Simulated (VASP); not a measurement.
Tb2GeO, 4 atoms in the cell. The structure is tetragonal, space group P4/mmm (No. 123). The conventional cell has a = 3.172 Å, b = 3.172 Å, c = 7.075 Å, α = 90.00°, β = 90.00°, γ = 90.00°. Tb (site symmetry 4mm) has 4 O at 2.75 Å and 4 Ge at 2.97 Å and 5 Tb at 3.17 to 3.18 Å within 3.6 Å. Within 3.9 Å of Ge (site symmetry 4/mmm) lie 8 Tb at 2.97 Å and 4 Ge at 3.17 Å and 2 O at 3.54 Å. O (site symmetry 4/mmm) has 8 Tb at 2.75 Å and 4 O at 3.17 Å and 2 Ge at 3.54 Å within 3.6 Å. The cell was built from a structure type or drawn by symmetry, and may not be a known phase.

- Program: VASP 6.6.1
- Task: single point
- Functional: PBE
- Potentials or basis: VASP PAW PBE potentials, release 64 (Tb_3, Ge_d, O), 4f in core
- Cutoff: 600 eV
- k mesh: 4 × 4 × 2
- Occupations: gaussian, width 0.15 eV
- Spin: no spin polarisation
- Dipole correction: no
- Mended: yes
- Further INCAR settings: ALGO = Normal; EDIFF = 1e-06; NBANDS = 27

Potentials or basis: VASP PAW PBE potentials, release 64 (Tb_3, Ge_d, O), 4f in core.

Run with:

```console
$ cat potpaw_PBE.64/Tb_3/POTCAR potpaw_PBE.64/Ge_d/POTCAR potpaw_PBE.64/O/POTCAR > POTCAR
$ mpirun -np 1 vasp_std > vasp.out
```

Hardware: 1 thread of Intel(R) Xeon(R) 6975P-C (Granite Rapids), on a shared host.

Q: Estimate the wall time of this run.

A: Wall time 14 s on 1 thread of Intel(R) Xeon(R) 6975P-C (Granite Rapids), on a shared host, peak memory 0.21 GiB. Counts: scf iterations 14, k points 12.
